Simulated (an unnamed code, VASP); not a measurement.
# Two plane-wave programs on Si8N

```
Si N
1.0
     4.48812    0.00000    0.00000
     0.00000    4.48812    0.00000
     0.00000    0.00000    5.46462
Si N
8 1
Direct
  0.22717 0.50000 0.50000
  0.77283 0.50000 0.50000
  0.50000 0.22717 0.50000
  0.50000 0.77283 0.50000
  0.70054 0.00000 0.00000
  0.29946 0.00000 0.00000
  0.00000 0.70054 0.00000
  0.00000 0.29946 0.00000
  0.50000 0.50000 0.50000
```

Alike in both runs: task relaxation of cell and atoms; functional PBE; k mesh 4 × 4 × 4; occupations gaussian, width 0.1 eV; no spin polarisation.

```csv
,VASP,unnamed code
version,VASP 6.6.1,unnamed code
potentials or method,"VASP PAW PBE potentials, release 64 (Si, N), cutoff 600 eV","scalar-relativistic, plane waves, PAW"
valence electrons in the cell,37,37
```

```csv
,VASP,unnamed code,unnamed code less VASP
"gap on the k mesh at the Fermi level, each at its own relaxed structure (eV)",none,none,-
relaxed volume (Å³/atom),16.02,16.24,+0.223
relaxed length of the cell vector where the two differ most in proportion (Å),6.209,6.254,+0.0442
```

A gap of «none» marks a metal or a gap that the smearing closes.

Noted on VASP's run: the volume moved by over 15 %.

Cost of the runs:

|  | VASP | unnamed code |
| --- | --- | --- |
| wall time | not given | 117 s |
| run on | 1 core | 1 thread |
| processor | Intel Xeon Platinum 8259CL (Skylake/Cascade Lake) | Arm Neoverse V1 |
| launch command | `mpirun -np 1 vasp_std > vasp.out` | `dft run input.yaml --threads 1 --pin off --max-ram 2560MiB --backend cpu --events-out ev --progress --plain --runs-dir out` |

Each run was timed once on a host shared with other jobs, which can slow it. The unnamed code's time covers its whole relaxation, of 22 steps. The unnamed code was a development build.
